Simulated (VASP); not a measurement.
A run of VASP 6.6.1:

The input INCAR:

```
  PREC = Accurate
  ENCUT = 520
  EDIFF = 1E-6
  ISMEAR = 0
  SIGMA = 0.02
  LREAL = False
  LASPH = True
  NELM = 120
  ALGO = Normal
  ISIF = 2
  LWAVE = False
  LCHARG = False
  LDIPOL = True
  IDIPOL = 3
  DIPOL = 0.5 0.5 0.500
  GGA = PE
  IVDW = 12
  NBANDS = 11
  GGA_COMPAT = False
  NELMDL = -8
```

KPOINTS

```
Automatic mesh
0
Gamma
  12 12 1
```

File POSCAR:

```
BN
1.0
    2.3680000000      0.0000000000      0.0000000000
   -1.1840000000      2.0507481562      0.0000000000
    0.0000000000      0.0000000000     28.0000000000
B N
1 1
Direct
    0.3333333333      0.6666666667      0.5051071429
    0.6666666667      0.3333333333      0.4948928571
```

Potentials or basis: VASP PAW PBE potentials, release 64 (B, N).

Run with:

```console
$ cat potpaw_PBE.64/B/POTCAR potpaw_PBE.64/N/POTCAR > POTCAR
$ mpirun -np 1 vasp_std > vasp.out
```

Hardware: 1 thread of AMD EPYC 7R13 Processor (Zen 3), with other jobs on the host.

Q: How long does it take, and how much memory?

A: Run time: 41 s on 1 thread of AMD EPYC 7R13 Processor (Zen 3), with other jobs on the host, peak memory 0.22 GiB. Counts: scf iterations 24, k points 19.
